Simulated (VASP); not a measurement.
Rb2PbS2: single point with PBE

The system is Rb2PbS2.

```
CELL_PARAMETERS angstrom
5.72025 0.00000 0.00000
-2.86013 4.95389 0.00000
0.00000 0.00000 6.17133
ATOMIC_POSITIONS crystal
Rb 0.33333 0.66667 0.00000
Rb 0.66667 0.33333 0.00000
Pb 0.00000 0.00000 0.50000
S 0.33333 0.66667 0.50000
S 0.66667 0.33333 0.50000
```

The cell was generated, and may not be a known phase.

- Program: VASP 6.6.1
- Task: single point
- Functional: PBE
- Potentials or basis: VASP PAW PBE potentials, release 64 (Rb_sv, Pb_d, S)
- Cutoff: 500 eV
- k mesh: 2 × 2 × 3
- Occupations: gaussian, width 0.15 eV
- Spin: no spin polarisation

```
Pressure               : -0.2 GPa
Band gap on the k mesh : zero (bands 22 and 23 overlap by 0.07 eV)
```

Stress tensor (GPa, compression positive):
```
-0.14  0.00  0.00
 0.00 -0.14  0.00
 0.00  0.00 -0.29
```

Levels at points of the mesh, in eV from the Fermi level:
| k point | band 18 | band 19 | band 20 | band 21 | band 22 | band 23 | band 24 | band 25 | band 26 | band 27 |
| --- | --- | --- | --- | --- | --- | --- | --- | --- | --- | --- |
| (0.00, 0.00, 0.00) | -2.33 | -1.95 | -1.60 | -1.60 | -0.51 | 0.65 | 1.39 | 3.21 | 3.21 | 3.79 |
| (0.50, 0.00, 0.00) | -1.33 | -1.10 | -1.09 | -1.01 | 0.09 | 0.49 | 2.01 | 2.02 | 2.77 | 3.09 |

Wall time 40 s on 1 thread of Intel Xeon 8481C, on a shared host, peak memory 0.28 GiB.

Caveat: the k points lie up to 0.63 Å⁻¹ apart; spin-orbit coupling is left out, which moves the levels of the heavy elements.
